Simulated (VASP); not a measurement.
Set up this calculation in VASP 6.6.1, as the native input.

```
Task                   : single point
Functional             : r2SCAN
Potentials or basis    : VASP PAW PBE potentials, release 64 (Ni)
Cutoff                 : 520 eV
k mesh                 : 15 × 15 × 15
Occupations            : gaussian, width 0.03 eV
Spin                   : no spin polarisation
Dipole correction      : no
Further INCAR settings : ALGO = Normal; EDIFF = 1e-07; NBANDS = 11
```

The system is Ni.

```xyz
1
Lattice="0.0000 1.7331 1.7331 1.7331 0.0000 1.7331 1.7331 1.7331 0.0000" Properties=species:S:1:pos:R:3 pbc="T T T"
Ni    0.0000    0.0000    0.0000
```

The input as run:

POSCAR

```
Ni
1.0
    0.0000000000      1.7330608651      1.7330608651
    1.7330608651      0.0000000000      1.7330608651
    1.7330608651      1.7330608651      0.0000000000
Ni
1
Direct
    0.0000000000      0.0000000000      0.0000000000
```

INCAR.step1

```
SYSTEM = Ni
ALGO = Normal ; EDIFF = 1E-4
ENCUT = 520 ; GGA = PE
ISMEAR = 0 ; LASPH = .True.
LCHARG = .False. ; LREAL = .False.
LWAVE = .True. ; NBANDS = 11
NELM = 100 ; PREC = Accurate
SIGMA = 0.03
```

INCAR.step2

```
SYSTEM = Ni
ALGO = Normal ; EDIFF = 1E-7
ENCUT = 520 ; ISIF = 2
ISMEAR = 0 ; ISTART = 1
LASPH = .True. ; LCHARG = .False.
LMIXTAU = .True. ; LREAL = .False.
LWAVE = .False. ; METAGGA = R2SCAN
NBANDS = 11 ; NELM = 100
PREC = Accurate ; SIGMA = 0.03
```

KPOINTS

```
k-points
0
Gamma
  15 15 15
  0 0 0
```

Potentials or basis: VASP PAW PBE potentials, release 64 (Ni).

Run with:

```console
$ cat potpaw_PBE.64/Ni/POTCAR > POTCAR
$ cp INCAR.step1 INCAR
$ mpirun -np 1 vasp_std > vasp.out
$ cp INCAR.step2 INCAR
$ mpirun -np 1 vasp_std > vasp.out
```

It gave:

- Pressure: -0.1 GPa
- Band gap on the k mesh: zero (bands 5 and 6 overlap by 1.12 eV)

Caveat: the PAW data sets were made with another functional, which shifts forces and pressure a little; the run has no spin polarisation.

Run time: 34 s on 1 thread of Intel(R) Xeon(R) 6975P-C (Granite Rapids), with other jobs on the host, peak memory 0.12 GiB.
